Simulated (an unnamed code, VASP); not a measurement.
# One calculation of SnSe2, two programs

```
CELL_PARAMETERS angstrom
0.00000 3.40686 3.40686
3.40686 0.00000 3.40686
3.40686 3.40686 0.00000
ATOMIC_POSITIONS crystal
Sn 0.00000 0.00000 0.00000
Se 0.25000 0.25000 0.25000
Se 0.75000 0.75000 0.75000
```

Alike in both runs: task single point; functional PBE-based screened hybrid with a share of 0.3 of exact exchange and HFSCREEN = 0.3; k mesh 4 × 4 × 4; occupations fermi-dirac, width 0.02 eV; no spin polarisation.

```csv
,VASP,unnamed code
version,VASP 6.6.1,unnamed code
potentials or method,"VASP PAW PBE potentials, release 64 (Sn_d, Se)",plane waves
plane-wave cutoff (eV),520,420
valence electrons in the cell,26,46
```

|  | VASP | unnamed code | unnamed code less VASP |
| --- | --- | --- | --- |
| pressure (GPa) | -1.3 | -1.2 | +0.14 |

VASP's potentials were made for PBE, not for PBE-based screened hybrid. With one functional, cell and mesh, what is left measures potentials, basis and numerics. VASP's potentials hold 26 valence electrons a cell and the unnamed code's 46, so a difference there can come from the potentials and not from the codes. The unnamed code's warnings: filled band counts differ across k points, stress exchange threshold loose, stress scf threshold loose.

The k mesh is coarse, so the values compare programs but aren't converged.

Time and hardware:

- unnamed code: 20 s of wall time on 4 threads of an Arm Neoverse N1, started by `dft run input.yaml --threads 4 --pin off --max-ram 3686MiB --backend cpu --events-out ev --progress --plain --runs-dir out`.

Each run was timed once on a host shared with other jobs, which can slow it. A run may also have computed things that aren't shown. The unnamed code was a development build.
